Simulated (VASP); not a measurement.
# Bi (Fm-3m) in VASP: single point with PBEsol

Aim: the single point of Bi with PBEsol.

All numbers are computed with VASP 6.6.1; they aren't measurements. Logs are shortened: lines on timing, memory, paths and dates and some standing lists are left out, and cuts for length are marked.

### 1 The cell of the first run

It takes space group Fm-3m (No. 225, cubic). Conventional cell: a = 4.934 Å, b = 4.934 Å, c = 4.934 Å, α = 90.00°, β = 90.00°, γ = 90.00°. Within 4.6 Å of Bi (site symmetry m-3m) lie 12 Bi at 3.49 Å.

This isn't the form of Bi at room conditions, which is rhombohedral.

### 2 Single point, PBEsol

File INCAR:

```
PREC     = Accurate       # precision mode
ENCUT    = 500            # plane-wave cutoff, eV
EDIFF    = 1E-6           # SCF threshold, eV
ISMEAR   = -1             # smearing method
SIGMA    = 0.05           # smearing width, eV
LREAL    = F              # projectors in reciprocal space
LASPH    = T              # aspherical terms in the spheres
NELM     = 120            # most SCF steps
ALGO     = Normal         # electronic algorithm
ISIF     = 2              # what is computed and relaxed
LWAVE    = F              # write WAVECAR
LCHARG   = F              # write CHGCAR
GGA      = PS             # functional
NBANDS   = 14             # bands
GGA_COMPAT= F
```

File KPOINTS:

```
regular mesh
0
Gamma
  9 9 9
```

File POSCAR:

```
Bi
1.0
    0.0000000000      2.4670653296      2.4670653296
    2.4670653296      0.0000000000      2.4670653296
    2.4670653296      2.4670653296      0.0000000000
Bi
1
Direct
    0.0000000000      0.0000000000      0.0000000000
```

Potentials or basis: VASP PAW PBE potentials, release 64 (Bi_d).

Started as:

```
$ cat potpaw_PBE.64/Bi_d/POTCAR > POTCAR
$ mpirun -np 1 vasp_std > vasp.out
```

OUTCAR:

```text
PREC = Accurate
   ENCUT = 500
   EDIFF = 1E-6
   ISMEAR = -1
   LREAL = F
   LASPH = T
   NELM = 120
   ISIF = 2
   GGA = PS

 ion  position               nearest neighbor table
   1  0.000  0.000  0.000-

  LATTYP: Found a face centered cubic cell.
 ALAT       =     4.9341306592

  Lattice vectors:

 A1 = (   0.0000000000,   2.4670653296,   2.4670653296)
 A2 = (   2.4670653296,   0.0000000000,   2.4670653296)
 A3 = (   2.4670653296,   2.4670653296,   0.0000000000)

Analysis of symmetry for initial positions (statically):
=====================================================================
 Subroutine PRICEL returns:
 Original cell was already a primitive cell.

 Routine SETGRP: Setting up the symmetry group for a
 face centered cubic supercell.

 Subroutine GETGRP returns: Found 48 space group operations
 (whereof 48 operations were pure point group operations)
 out of a pool of 48 trial point group operations.

The static configuration has the point symmetry O_h .

Analysis of symmetry for dynamics (positions and initial velocities):
=====================================================================
 Subroutine PRICEL returns:
 Original cell was already a primitive cell.

 Routine SETGRP: Setting up the symmetry group for a
 face centered cubic supercell.

 Subroutine GETGRP returns: Found 48 space group operations
 (whereof 48 operations were pure point group operations)
 out of a pool of 48 trial point group operations.

The dynamic configuration has the point symmetry O_h .

 Subroutine INISYM returns: Found 48 space group operations
 (whereof 48 operations are pure point group operations),
 and found     1 'primitive' translations

----------------------------------------------------------------------------------------

                                     Primitive cell

  volume of cell :      30.0311

  direct lattice vectors                    reciprocal lattice vectors
     0.000000000  2.467065330  2.467065330    -0.202669947  0.202669947  0.202669947
     2.467065330  0.000000000  2.467065330     0.202669947 -0.202669947  0.202669947
     2.467065330  2.467065330  0.000000000     0.202669947  0.202669947 -0.202669947

  length of vectors
     3.488957248  3.488957248  3.488957248     0.351034646  0.351034646  0.351034646

  position of ions in fractional coordinates (direct lattice)
     0.000000000  0.000000000  0.000000000

  ion indices of the primitive-cell ions
   primitive index   ion index
                 1           1

----------------------------------------------------------------------------------------

 KPOINTS: regular mesh

Automatic generation of k-mesh.
 Grid dimensions read from file:
 generate k-points for:    9    9    9

 Generating k-lattice:

  Cartesian coordinates                     Fractional coordinates (reciprocal lattice)
    -0.022518883  0.022518883  0.022518883     0.111111111  0.000000000  0.000000000
     0.022518883 -0.022518883  0.022518883     0.000000000  0.111111111  0.000000000
     0.022518883  0.022518883 -0.022518883     0.000000000  0.000000000  0.111111111

  Length of vectors
     0.039003850  0.039003850  0.039003850

  Shift w.r.t. Gamma in fractional coordinates (k-lattice)
     0.000000000  0.000000000  0.000000000

 Subroutine IBZKPT returns following result:
 ===========================================

 Found     35 irreducible k-points:

 Following reciprocal coordinates:
            Coordinates               Weight
  0.000000  0.000000  0.000000      1.000000
  0.111111  0.000000  0.000000      8.000000
  0.222222  0.000000  0.000000      8.000000
  0.333333  0.000000  0.000000      8.000000
  0.444444  0.000000  0.000000      8.000000
  0.111111  0.111111  0.000000      6.000000
[... 16 lines left out ...]
 -0.333333  0.333333  0.000000     12.000000
  0.444444  0.444444  0.000000      6.000000
 [... further k-points ...]
   k-points           NKPTS =     35   k-points in BZ     NKDIM =     35   number of bands    NBANDS=     14
   number of dos      NEDOS =    301   number of ions     NIONS =      1
   total plane-waves  NPLWV =  21952
   dimension x,y,z NGX =    28 NGY =   28 NGZ =   28
   dimension x,y,z NGXF=    56 NGYF=   56 NGZF=   56
   ions per type =               1
   NGX,Y,Z   is equivalent  to a cutoff of  13.34, 13.34, 13.34 a.u.
   NGXF,Y,Z  is equivalent  to a cutoff of  26.68, 26.68, 26.68 a.u.
 SYSTEM =  unknown system
   PREC   = accura    normal or accurate (medium, high low for compatibility)
   ISTART =      0    job   : 0-new  1-cont  2-samecut
   ICHARG =      2    charge: 1-file 2-atom 10-const
   ISPIN  =      1    spin polarized calculation?
   LNONCOLLINEAR =      F non collinear calculations
   LSORBIT =      F    spin-orbit coupling
   LASPH  =      T    aspherical Exc in radial PAW
   ENCUT  =  500.0 eV  36.75 Ry    6.06 a.u.   6.36  6.36  6.36*2*pi/ulx,y,z
   NELM   =    120;   NELMIN=  2; NELMDL= -5     # of ELM steps
   EDIFF  = 0.1E-05   stopping-criterion for ELM
   LREAL  =      F    real-space projection
   EDIFFG = 0.1E-04   stopping-criterion for IOM
   NSW    =      0    number of steps for IOM
   IBRION =     -1    ionic relax: 0-MD 1-quasi-New 2-CG
   NFREE  =      0    steps in history (QN), initial steepest desc. (CG)
   ISIF   =      2    stress and relaxation
   ISYM   =      2    0-nonsym 1-usesym 2-fastsym
   POTIM  = 0.5000    time-step for ionic-motion
   TEBEG  =    0.0;   TEEND  =   0.0 temperature during run
   PSTRESS=    0.0 pullay stress
   NELECT =      15.0000    total number of electrons
   NUPDOWN=      -1.0000    fix difference up-down
   EMIN   =  10.00;   EMAX   =-10.00  energy-range for DOS
   EFERMI =   0.00;   METHOD = LEGACY
   ISMEAR =    -1;   SIGMA  =   0.05  broadening in eV -4-tet -1-fermi 0-gaus
   EFERMI_NEDOS =   21; number of points for ismear=-14 and -15
   IALGO  =     38    algorithm
   IMIX   =      4    mixing-type and parameters
     AMIX     =   0.40;   BMIX     =  1.00
     AMIX_MAG =   1.60;   BMIX_MAG =  1.00
  volume/ion in A,a.u.               =      30.03       202.66
  Fermi-wavevector in a.u.,A,eV,Ry     =   1.298917  2.454596 22.955537  1.687184
  Thomas-Fermi vector in A             =   2.430214
   LORBIT       =      0    0 simple, 1 ext, 2 COOP (PROOUT), +10 PAW based schemes
   GGA     = PS    functional components
   LHFCALC =     F    Hartree Fock is set to
   AEXX    =    0.0000 exact exchange contribution
   IVDW    =     0    specifies the selected vdW correction
   LEPSILON=     F    determine dielectric tensor
   LRPA    =     F    only Hartree local field effects (RPA)
 non-spin polarized calculation
  energy-cutoff  :      500.00
  volume of cell :       30.03
 maximum number of plane-waves:       775
 NGX is ok and might be reduce to    28

 number of electron      15.0000002 magnetization

 Free energy of the ion-electron system (eV)
  ---------------------------------------------------
  ext. energy  EPLUGINS =         0.00000000
  ---------------------------------------------------
  free energy    TOTEN  =        -4.15878244 eV

  energy without entropy =       -4.15202820  energy(sigma->0) =       -4.15540532

 E-fermi :   8.3188     XC(G=0): -10.6142

 val. band max:        8.2865621063   @ k =   0.4444   0.3333   0.1111
 cond. band min:       8.3809100755   @ k =  -0.4444   0.2222   0.1111
 fundamental gap:      0.0943479692
 Fermi energy:         8.3188285098

 k-point     1 :       0.0000    0.0000    0.0000
  band No.  band energies     occupation
      1     -14.7667      2.00000
      2     -14.7667      2.00000
      3     -14.7667      2.00000
      4     -14.6845      2.00000
      5     -14.6845      2.00000
      6      -5.5945      2.00000
      7      13.4603      0.00000
      8      13.4603      0.00000
      9      13.4603      0.00000
     10      17.3252      0.00000
     11      17.5190      0.00000
     12      19.2744      0.00000
     13      19.2744      0.00000
     14      19.2744      0.00000

 k-point     2 :       0.1111    0.0000    0.0000
  band No.  band energies     occupation
      1     -14.7653      2.00000
      2     -14.7567      2.00000
      3     -14.7567      2.00000
      4     -14.6840      2.00000
      5     -14.6840      2.00000
      6      -5.3723      2.00000
      7      11.2591      0.00000
      8      13.2043      0.00000
      9      13.2043      0.00000
     10      16.6081      0.00000
     11      18.8008      0.00000
     12      19.7150      0.00000
     13      19.7150      0.00000
     14      20.7476      0.00000

 k-point     3 :       0.2222    0.0000    0.0000
  band No.  band energies     occupation
      1     -14.7625      2.00000
      2     -14.7447      2.00000
      3     -14.7447      2.00000
      4     -14.6692      2.00000
      5     -14.6692      2.00000
      6      -4.7205      2.00000
      7       7.9629      1.99838
      8      12.6551      0.00000
      9      12.6551      0.00000
     10      16.0054      0.00000
     11      19.1328      0.00000
     12      19.5410      0.00000
     13      19.5410      0.00000
     14      20.8372      0.00000
[... 324 lines left out ...]
 k-point    23 :      -0.3333    0.3333    0.0000
  band No.  band energies     occupation
      1     -14.7883      2.00000
      2     -14.6928      2.00000
      3     -14.6678      2.00000
      4     -14.6604      2.00000
      5     -14.6250      2.00000
      6      -1.6951      2.00000
      7       4.9312      2.00000
      8       5.2110      2.00000
      9      10.0882      0.00000
     10      13.9347      0.00000
     11      20.6402      0.00000
     12      22.3773      0.00000
     13      22.5097      0.00000
     14      22.5948      0.00000

 k-point    24 :       0.4444    0.4444    0.0000
  band No.  band energies     occupation
      1     -14.8512      2.00000
      2     -14.7860      2.00000
      3     -14.6112      2.00000
      4     -14.5871      2.00000
      5     -14.5871      2.00000
      6      -1.6482      2.00000
      7       3.9942      2.00000
      8       8.7211      0.00064
      9       8.7211      0.00064
     10      12.4542      0.00000
     11      13.6073      0.00000
     12      25.4237      0.00000
     13      26.6802      0.00000
     14      26.6826      0.00000

 [... further k-points ...]
[... 5 lines left out ...]
  --------------------------------------------------------------------------------------
  -------------------------------------------------------------------------------------
  Total       -0.0108772     -0.0108772     -0.0108772      0.0000000     -0.0000000     -0.0000000
  in kB       -0.5803045     -0.5803045     -0.5803045      0.0000000     -0.0000000     -0.0000000
  external PRESSURE =      -0.5803045 kB  Pullay stress =       0.0000000 kB

 VOLUME and BASIS-vectors are now :
 -----------------------------------------------------------------------------
  energy-cutoff  :      500.00
  volume of cell :       30.03
      direct lattice vectors                 reciprocal lattice vectors
     0.000000000  2.467065330  2.467065330    -0.202669947  0.202669947  0.202669947
     2.467065330  0.000000000  2.467065330     0.202669947 -0.202669947  0.202669947
     2.467065330  2.467065330  0.000000000     0.202669947  0.202669947 -0.202669947

 POSITION                                       TOTAL-FORCE (eV/Angst)
 -----------------------------------------------------------------------------------
      0.00000      0.00000      0.00000         0.000000      0.000000      0.000000
 -----------------------------------------------------------------------------------
    total drift:                               -0.000000     -0.000000     -0.000000

  FREE ENERGIE OF THE ION-ELECTRON SYSTEM (eV)
  ---------------------------------------------------
  free  energy   TOTEN  =        -4.1587824409 eV

  energy  without entropy=       -4.1520282007  energy(sigma->0) =       -4.15540532
```

Wall time 12 s (1 thread of Intel Xeon (Emerald Rapids), shared host); peak memory 0.16 GiB.

What came out:

```yaml
Free_energy: -4.1588 eV
Pressure: -0.1 GPa
Band_gap_on_the_k_mesh: zero (an odd number of electrons rules out a gap without spin polarisation)
```

Caveat: the PAW data sets were made with another functional, which shifts forces and pressure a little; spin-orbit coupling is left out, which moves the levels of the heavy elements.

The gap in the log of VASP goes by the Fermi energy; the results here count the filled bands.